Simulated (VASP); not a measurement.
# SiO2 (P3_221) in VASP: single point with PBEsol

Aim: the single point of SiO2 with PBEsol.

All numbers are computed with VASP 6.6.1; they aren't measurements. Logs are shortened: lines on timing, memory, paths and dates and some standing lists are left out, and cuts for length are marked.

### Step 1. The cell of the first run

The structure is trigonal, space group P3_221 (No. 154). The conventional cell has a = 4.949 Å, b = 4.949 Å, c = 5.442 Å, α = 90.00°, β = 90.00°, γ = 120.00°. Si (site symmetry 2) has 4 O at 1.62 Å within 2.2 Å. Within 2.2 Å of O (site symmetry 1) lie 2 Si at 1.62 Å.

### Step 2. Single point, PBEsol

Input file INCAR:

```
SYSTEM = SiO2
PREC = Accurate ; ENCUT = 600
EDIFF = 1E-6 ; ISMEAR = 0
SIGMA = 0.02 ; LREAL = .FALSE.
LASPH = .TRUE. ; NELM = 120
ALGO = Normal ; ISIF = 2
LWAVE = .FALSE. ; LCHARG = .TRUE.
GGA = PS ; LELF = .TRUE.
LVHAR = .TRUE. ; NBANDS = 34
GGA_COMPAT = .FALSE.
```

Input file KPOINTS:

```
Automatic mesh
0
G
  9 9 6
  0 0 0
```

Input file POSCAR:

```
SiO2
1.0
    4.9489673544      0.0000000000      0.0000000000
   -2.4744836772      4.2859314514      0.0000000000
    0.0000000000      0.0000000000      5.4416247716
Si O
3 6
Direct
    0.4703276556      0.0000000000      0.6666666667
    0.0000000000      0.4703276556      0.3333333333
    0.5296723444      0.5296723444      0.0000000000
    0.4125023444      0.2669910724      0.7854675671
    0.2669910724      0.4125023444      0.2145324329
    0.7330089276      0.1455112720      0.4521342337
    0.5874976556      0.8544887280      0.8811990996
    0.8544887280      0.5874976556      0.1188009004
    0.1455112720      0.7330089276      0.5478657663
```

Potentials or basis: VASP PAW PBE potentials, release 64 (Si, O).

Started as:

```sh
$ cat potpaw_PBE.64/Si/POTCAR potpaw_PBE.64/O/POTCAR > POTCAR
$ mpirun -np 1 vasp_std > vasp.out
```

OUTCAR:

```text
SYSTEM = SiO2
   PREC = Accurate
   ENCUT = 600
   EDIFF = 1E-6
   ISMEAR = 0
   LREAL = .FALSE.
   LASPH = .TRUE.
   NELM = 120
   ISIF = 2
   GGA = PS

 ion  position               nearest neighbor table
   1  0.470  0.000  0.667-   9 1.62   4 1.62   7 1.62   6 1.62   3 3.08   3 3.08   2 3.08   2 3.08

   2  0.000  0.470  0.333-   6 1.62   5 1.62   8 1.62   9 1.62   3 3.08   3 3.08   1 3.08   1 3.08

   3  0.530  0.530  0.000-   7 1.62   8 1.62   4 1.62   5 1.62   1 3.08   1 3.08   2 3.08   2 3.08

   4  0.413  0.267  0.785-   1 1.62   3 1.62
   5  0.267  0.413  0.215-   2 1.62   3 1.62
   6  0.733  0.146  0.452-   2 1.62   1 1.62
   7  0.587  0.854  0.881-   3 1.62   1 1.62
   8  0.854  0.587  0.119-   3 1.62   2 1.62
   9  0.146  0.733  0.548-   1 1.62   2 1.62

  LATTYP: Found a hexagonal cell.
 ALAT       =     4.9489673544
 C/A-ratio  =     1.0995475181

  Lattice vectors:

 A1 = (   4.9489673544,   0.0000000000,   0.0000000000)
 A2 = (  -2.4744836772,   4.2859314514,   0.0000000000)
 A3 = (   0.0000000000,   0.0000000000,   5.4416247716)

Analysis of symmetry for initial positions (statically):
=====================================================================
 Subroutine PRICEL returns:
 Original cell was already a primitive cell.

 Routine SETGRP: Setting up the symmetry group for a
 hexagonal supercell.

 Subroutine GETGRP returns: Found  6 space group operations
 (whereof  2 operations were pure point group operations)
 out of a pool of 24 trial point group operations.

The static configuration has the point symmetry C_2 .
 The point group associated with its full space group is D_3 .

Analysis of symmetry for dynamics (positions and initial velocities):
=====================================================================
 Subroutine PRICEL returns:
 Original cell was already a primitive cell.

 Routine SETGRP: Setting up the symmetry group for a
 hexagonal supercell.

 Subroutine GETGRP returns: Found  6 space group operations
 (whereof  2 operations were pure point group operations)
 out of a pool of 24 trial point group operations.

The dynamic configuration has the point symmetry C_2 .
 The point group associated with its full space group is D_3 .

 Subroutine INISYM returns: Found  6 space group operations
 (whereof  2 operations are pure point group operations),
 and found     1 'primitive' translations

----------------------------------------------------------------------------------------

                                     Primitive cell

  volume of cell :     115.4219

  direct lattice vectors                    reciprocal lattice vectors
     4.948967354  0.000000000  0.000000000     0.202062355  0.116660755  0.000000000
    -2.474483677  4.285931451  0.000000000     0.000000000  0.233321510  0.000000000
     0.000000000  0.000000000  5.441624772     0.000000000  0.000000000  0.183768643

  length of vectors
     4.948967354  4.948967354  5.441624772     0.233321510  0.233321510  0.183768643

  position of ions in fractional coordinates (direct lattice)
     0.470327656  0.000000000  0.666666667
     0.000000000  0.470327656  0.333333333
     0.529672344  0.529672344  0.000000000
     0.412502344  0.266991072  0.785467567
     0.266991072  0.412502344  0.214532433
     0.733008928  0.145511272  0.452134234
     0.587497656  0.854488728  0.881199100
     0.854488728  0.587497656  0.118800900
     0.145511272  0.733008928  0.547865766

  ion indices of the primitive-cell ions
   primitive index   ion index
                 1           1
                 2           2
                 3           3
                 4           4
                 5           5
                 6           6
                 7           7
                 8           8
                 9           9

----------------------------------------------------------------------------------------

 KPOINTS: Automatic mesh

Automatic generation of k-mesh.
 Grid dimensions read from file:
 generate k-points for:    9    9    6

 Generating k-lattice:

  Cartesian coordinates                     Fractional coordinates (reciprocal lattice)
     0.022451373  0.012962306  0.000000000     0.111111111  0.000000000  0.000000000
     0.000000000  0.025924612  0.000000000     0.000000000  0.111111111  0.000000000
     0.000000000  0.000000000  0.030628107     0.000000000  0.000000000  0.166666667

  Length of vectors
     0.025924612  0.025924612  0.030628107

  Shift w.r.t. Gamma in fractional coordinates (k-lattice)
     0.000000000  0.000000000  0.000000000

 Subroutine IBZKPT returns following result:
 ===========================================

 Found     62 irreducible k-points:

 Following reciprocal coordinates:
            Coordinates               Weight
  0.000000  0.000000  0.000000      1.000000
  0.111111 -0.000000  0.000000      6.000000
  0.222222  0.000000  0.000000      6.000000
  0.333333 -0.000000  0.000000      6.000000
  0.444444  0.000000  0.000000      6.000000
  0.111111  0.111111  0.000000      6.000000
[... 16 lines left out ...]
  0.222222  0.111111  0.166667     12.000000
 -0.111111  0.333333  0.166667     12.000000
 [... further k-points ...]
   k-points           NKPTS =     62   k-points in BZ     NKDIM =     62   number of bands    NBANDS=     34
   number of dos      NEDOS =    301   number of ions     NIONS =      9
   total plane-waves  NPLWV =  76800
   dimension x,y,z NGX =    40 NGY =   40 NGZ =   48
   dimension x,y,z NGXF=    80 NGYF=   80 NGZF=   96
   ions per type =               3   6
   NGX,Y,Z   is equivalent  to a cutoff of  13.44, 13.44, 14.66 a.u.
   NGXF,Y,Z  is equivalent  to a cutoff of  26.87, 26.87, 29.33 a.u.
 SYSTEM =  SiO2
   PREC   = accura    normal or accurate (medium, high low for compatibility)
   ISTART =      0    job   : 0-new  1-cont  2-samecut
   ICHARG =      2    charge: 1-file 2-atom 10-const
   ISPIN  =      1    spin polarized calculation?
   LNONCOLLINEAR =      F non collinear calculations
   LSORBIT =      F    spin-orbit coupling
   LASPH  =      T    aspherical Exc in radial PAW
   ENCUT  =  600.0 eV  44.10 Ry    6.64 a.u.   9.88  9.88 10.87*2*pi/ulx,y,z
   NELM   =    120;   NELMIN=  2; NELMDL= -5     # of ELM steps
   EDIFF  = 0.1E-05   stopping-criterion for ELM
   LREAL  =      F    real-space projection
   EDIFFG = 0.1E-04   stopping-criterion for IOM
   NSW    =      0    number of steps for IOM
   IBRION =     -1    ionic relax: 0-MD 1-quasi-New 2-CG
   NFREE  =      0    steps in history (QN), initial steepest desc. (CG)
   ISIF   =      2    stress and relaxation
   ISYM   =      2    0-nonsym 1-usesym 2-fastsym
   POTIM  = 0.5000    time-step for ionic-motion
   TEBEG  =    0.0;   TEEND  =   0.0 temperature during run
   PSTRESS=    0.0 pullay stress
   NELECT =      48.0000    total number of electrons
   NUPDOWN=      -1.0000    fix difference up-down
   EMIN   =  10.00;   EMAX   =-10.00  energy-range for DOS
   EFERMI =   0.00;   METHOD = LEGACY
   ISMEAR =     0;   SIGMA  =   0.02  broadening in eV -4-tet -1-fermi 0-gaus
   EFERMI_NEDOS =   21; number of points for ismear=-14 and -15
   IALGO  =     38    algorithm
   IMIX   =      4    mixing-type and parameters
     AMIX     =   0.40;   BMIX     =  1.00
     AMIX_MAG =   1.60;   BMIX_MAG =  1.00
  volume/ion in A,a.u.               =      12.82        86.55
  Fermi-wavevector in a.u.,A,eV,Ry     =   1.221966  2.309181 20.316231  1.493201
  Thomas-Fermi vector in A             =   2.357130
   LORBIT       =      0    0 simple, 1 ext, 2 COOP (PROOUT), +10 PAW based schemes
   GGA     = PS    functional components
   LHFCALC =     F    Hartree Fock is set to
   AEXX    =    0.0000 exact exchange contribution
   IVDW    =     0    specifies the selected vdW correction
   LEPSILON=     F    determine dielectric tensor
   LRPA    =     F    only Hartree local field effects (RPA)
 non-spin polarized calculation
 Gauss-broadening in eV      SIGMA  =   0.02
  energy-cutoff  :      600.00
  volume of cell :      115.42
 maximum number of plane-waves:      3882
   NGX = 19   NGY = 19   NGZ = 21

 number of electron      48.0000007 magnetization

 Free energy of the ion-electron system (eV)
  ---------------------------------------------------
  ext. energy  EPLUGINS =         0.00000000
  ---------------------------------------------------
  free energy    TOTEN  =       -74.02963179 eV

  energy without entropy =      -74.02963179  energy(sigma->0) =      -74.02963179

 E-fermi :   0.9711     XC(G=0):  -9.3386

 val. band max:        0.8591246400   @ k =   0.3333   0.3333   0.0000
 cond. band min:       6.5785206612   @ k =   0.0000   0.0000   0.0000
 fundamental gap:      5.7193960213
 Fermi energy:         0.9710866953

 k-point     1 :       0.0000    0.0000    0.0000
  band No.  band energies     occupation
      1     -18.4107      2.00000
      2     -16.9004      2.00000
      3     -16.9004      2.00000
      4     -16.2593      2.00000
      5     -16.2377      2.00000
      6     -16.2377      2.00000
[... 26 lines left out ...]
     33      13.2036      0.00000
     34      13.2037      0.00000

 k-point     2 :       0.1111   -0.0000    0.0000
  band No.  band energies     occupation
      1     -18.3746      2.00000
      2     -16.9411      2.00000
      3     -16.8955      2.00000
      4     -16.2740      2.00000
      5     -16.2453      2.00000
      6     -16.2360      2.00000
[... 26 lines left out ...]
     33      13.0552      0.00000
     34      13.1228      0.00000

 k-point     3 :       0.2222    0.0000    0.0000
  band No.  band energies     occupation
      1     -18.2703      2.00000
      2     -17.0628      2.00000
      3     -16.8828      2.00000
      4     -16.2980      2.00000
      5     -16.2618      2.00000
      6     -16.2413      2.00000
[... 26 lines left out ...]
     33      12.9667      0.00000
     34      13.1262      0.00000

 k-point     4 :       0.3333   -0.0000    0.0000
  band No.  band energies     occupation
      1     -18.1143      2.00000
      2     -17.2465      2.00000
      3     -16.8677      2.00000
      4     -16.3143      2.00000
      5     -16.2772      2.00000
      6     -16.2534      2.00000
[... 26 lines left out ...]
     33      12.8697      0.00000
     34      13.1208      0.00000

 k-point     5 :       0.4444    0.0000    0.0000
  band No.  band energies     occupation
      1     -17.9576      2.00000
      2     -17.4243      2.00000
      3     -16.8573      2.00000
      4     -16.3207      2.00000
      5     -16.2853      2.00000
      6     -16.2638      2.00000
[... 621 lines left out ...]
 k-point    22 :       0.1111    0.1111    0.1667
  band No.  band energies     occupation
      1     -18.2547      2.00000
      2     -17.2758      2.00000
      3     -16.6797      2.00000
      4     -16.2882      2.00000
      5     -16.2605      2.00000
      6     -16.2381      2.00000
[... 26 lines left out ...]
     33      12.9940      0.00000
     34      13.1374      0.00000

 k-point    23 :       0.2222    0.1111    0.1667
  band No.  band energies     occupation
      1     -18.1294      2.00000
      2     -17.3152      2.00000
      3     -16.7778      2.00000
      4     -16.3066      2.00000
      5     -16.2805      2.00000
      6     -16.2463      2.00000
[... 26 lines left out ...]
     33      12.7956      0.00000
     34      13.0504      0.00000

 k-point    24 :      -0.1111    0.3333    0.1667
  band No.  band energies     occupation
      1     -18.1306      2.00000
      2     -17.3062      2.00000
      3     -16.7933      2.00000
      4     -16.3037      2.00000
      5     -16.2734      2.00000
      6     -16.2484      2.00000
[... 26 lines left out ...]
     33      12.8665      0.00000
     34      12.9828      0.00000

 [... further k-points ...]
[... 5 lines left out ...]
  --------------------------------------------------------------------------------------
  -------------------------------------------------------------------------------------
  Total        0.1715635      0.1715635      0.1953838      0.0000000     -0.0000000      0.0000000
  in kB        2.3814811      2.3814811      2.7121311      0.0000000     -0.0000000      0.0000000
  external PRESSURE =       2.4916978 kB  Pullay stress =       0.0000000 kB

 VOLUME and BASIS-vectors are now :
 -----------------------------------------------------------------------------
  energy-cutoff  :      600.00
  volume of cell :      115.42
      direct lattice vectors                 reciprocal lattice vectors
     4.948967354  0.000000000  0.000000000     0.202062355  0.116660755  0.000000000
    -2.474483677  4.285931451  0.000000000     0.000000000  0.233321510  0.000000000
     0.000000000  0.000000000  5.441624772     0.000000000  0.000000000  0.183768643

 POSITION                                       TOTAL-FORCE (eV/Angst)
 -----------------------------------------------------------------------------------
      2.32764      0.00000      3.62775        -0.016110     -0.000000      0.000000
     -1.16382      2.01579      1.81387         0.008055     -0.013952      0.000000
      1.31067      2.27014      0.00000         0.008055      0.013952      0.000000
      1.38080      1.14431      4.27422        -0.006709      0.006861     -0.003921
      0.30060      1.76796      1.16741         0.009297     -0.002380      0.003921
      3.26757      0.62365      2.46034        -0.002587     -0.009241     -0.003921
      0.79309      3.66228      4.79515        -0.002587      0.009241      0.003921
      2.77508      2.51797      0.64647         0.009297      0.002380     -0.003921
     -1.09369      3.14163      2.98128        -0.006709     -0.006861      0.003921
 -----------------------------------------------------------------------------------
    total drift:                               -0.000002     -0.000003      0.000000

  FREE ENERGIE OF THE ION-ELECTRON SYSTEM (eV)
  ---------------------------------------------------
  free  energy   TOTEN  =       -74.0296317918 eV

  energy  without entropy=      -74.0296317918  energy(sigma->0) =      -74.02963179
```

Run time: 5.6 min. Hardware: 1 thread of Oxide Virtual Turin-like, shared host; peak memory 0.36 GiB.

Results:

```yaml
Free_energy: -74.0296 eV
Pressure: 0.2 GPa
Largest_force: 0.016 eV/Å
Band_gap_on_the_k_mesh: 5.72 eV (least direct gap 6.04 eV)
```

Forces in eV/Å, atoms in the order of the input:
```
Si  -0.016  0.000  0.000
Si   0.008 -0.014  0.000
Si   0.008  0.014  0.000
O   -0.007  0.007 -0.004
O    0.009 -0.002  0.004
O   -0.003 -0.009 -0.004
O   -0.003  0.009  0.004
O    0.009  0.002 -0.004
O   -0.007 -0.007  0.004
```

Levels at points of the mesh, in eV from the valence-band top:
```
           k point  band 20  band 21  band 22  band 23  band 24  band 25  band 26  band 27  band 28  band 29
(0.00, 0.00, 0.00)    -1.00    -1.00    -0.69    -0.32    -0.32     5.72     9.04     9.04     9.49     9.49
(0.00, 0.00, 0.50)    -1.51    -1.21    -0.22    -0.22    -0.09     7.67     7.67     8.79     9.47     9.47
```

Caveat: the PAW data sets were made with another functional, which shifts forces and pressure a little. A k mesh can miss the band edges.
